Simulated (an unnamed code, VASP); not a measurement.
# Two plane-wave programs on SnO2

INCAR

```
ALGO = Normal ; EDIFF = 1E-6
ENCUT = 520 ; GGA = PS
ISIF = 2 ; ISMEAR = 0
IVDW = 12 ; LASPH = T
LCHARG = F ; LREAL = F
LWAVE = F ; NBANDS = 35
NELM = 60 ; PREC = Accurate
SIGMA = 0.05
```

File KPOINTS:

```
k-points
0
Gamma
  12 12 4
```

File POSCAR:

```
SnO2
1.0
    3.1779419946      0.0000000000      0.0000000000
   -1.5889709973      2.7521784991      0.0000000000
    0.0000000000      0.0000000000     10.1134263721
Sn O
2 4
Direct
   -0.1299075152      0.0000000000      0.5000000000
    0.1299075152      0.0000000000      0.0000000000
    0.5349147339      0.3333333333      0.4003665319
    0.7984185994      0.3333333333      0.0996334681
    0.2015814006      0.6666666667      0.5996334681
    0.4650852661      0.6666666667      0.9003665319
```

Input for the unnamed code:

```yaml
crystal:
  lattice:
    - [3.1779419946, 0.0, 0.0]
    - [-1.5889709973, 2.7521784991, 0.0]
    - [0.0, 0.0, 10.1134263721]
  atoms:
    - { symbol: Sn, position: [-0.1299075152, 0.0, 0.5] }
    - { symbol: Sn, position: [0.1299075152, 0.0, 0.0] }
    - { symbol: O, position: [0.5349147339, 0.3333333333, 0.4003665319] }
    - { symbol: O, position: [0.7984185994, 0.3333333333, 0.0996334681] }
    - { symbol: O, position: [0.2015814006, 0.6666666667, 0.5996334681] }
    - { symbol: O, position: [0.4650852661, 0.6666666667, 0.9003665319] }
basis:
  ecutwfc: 520.0
kpoints:
  mp_grid: { grid: [12, 12, 4] }
hamiltonian:
  xc: pbesol
  pseudopotentials: { kind: paw, paw: { folder: soft_1 } }
  dispersion: d3bj
scf:
  occupations: { method: gaussian, width: 0.05 }
output:
  forces: true
  stress: true
  eigenvalues: true
```

Change from the starting cell: mode 1 frozen in at -0.419 Å and mode 2 at +0.000 Å (largest displacements).

Alike in both runs: task single point; functional PBEsol; dispersion D3(BJ); k mesh 12 × 12 × 4; occupations gaussian, width 0.05 eV; no spin polarisation.

|  | VASP | unnamed code |
| --- | --- | --- |
| version | VASP 6.6.1 | unnamed code |
| potentials or method | VASP PAW PBE potentials, release 64 (Sn_d, O) | scalar-relativistic, plane waves, PAW |
| plane-wave cutoff (eV) | 520 | 520 |
| valence electrons in the cell | 52 | 52 |

```csv
,VASP,unnamed code,unnamed code less VASP
gap on the k mesh at the Fermi level (eV),2.22,2.24,+0.019
least direct gap on the mesh (eV),2.59,2.60,+0.011
pressure (GPa),0.5,-0.2,-0.69
"traceless stress, the component that is largest in VASP (GPa)",-1.12,-0.70,+0.421
rms of the force components (eV/Å),0.056,0.035,-0.0207
```

VASP's potentials were made for PBE, not for PBEsol, and the unnamed code warns of the same on its side. Atom by atom the forces differ by 0.030 eV/Å (rms over components).

Run times:

- unnamed code: 40 s of wall time on 2 threads of an Arm Neoverse N1, started by `dft run input.yaml --threads 2 --pin off --max-ram 4096MiB --backend cpu --events-out ev --progress --plain --runs-dir out`.

Each run was timed once on a host shared with other jobs, which can slow it. A run may also have computed things that aren't shown. The unnamed code was a development build. These times show the scale of the cost.
